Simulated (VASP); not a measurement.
LiNbO3, 10 atoms in the cell. Symmetry: R-3, No. 148, trigonal system. Conventional cell: a = 5.037 Å, b = 5.037 Å, c = 13.161 Å, α = 90.00°, β = 90.00°, γ = 120.00°. Li (site symmetry 3) has 6 O at 1.98 to 2.10 Å within 2.6 Å. Nb (site symmetry 3) has 6 O at 1.87 to 2.07 Å within 2.5 Å. O (site symmetry 1) has 2 Nb at 1.87 to 2.07 Å and 2 Li at 1.98 to 2.10 Å and 10 O at 2.58 to 2.96 Å within 3.0 Å. 

| Item | Value |
| --- | --- |
| Program | VASP 6.6.1 |
| Task | single point |
| Functional | LDA |
| Potentials or basis | VASP PAW LDA potentials, release 64 (Li_sv, Nb_sv, O) |
| Cutoff | 520 eV |
| k mesh | 6 × 6 × 6 |
| Occupations | gaussian, width 0.02 eV |
| Spin | no spin polarisation |
| Dipole correction | no |
| Further INCAR settings | ALGO = Normal; EDIFF = 1e-06; NBANDS = 45 |

Potentials or basis: VASP PAW LDA potentials, release 64 (Li_sv, Nb_sv, O).

Launch:

```sh
$ cat potpaw_LDA.64/Li_sv/POTCAR potpaw_LDA.64/Nb_sv/POTCAR potpaw_LDA.64/O/POTCAR > POTCAR
$ mpirun -np 1 vasp_std > vasp.out
```

Hardware: 1 thread of Intel(R) Xeon(R) 6975P-C (Granite Rapids), with other jobs on the host.

Problem. How long does it take, and how much memory?

Solution. Wall time 100 s on 1 thread of Intel(R) Xeon(R) 6975P-C (Granite Rapids), with other jobs on the host, peak memory 0.28 GiB. Counts: scf iterations 14, k points 40.
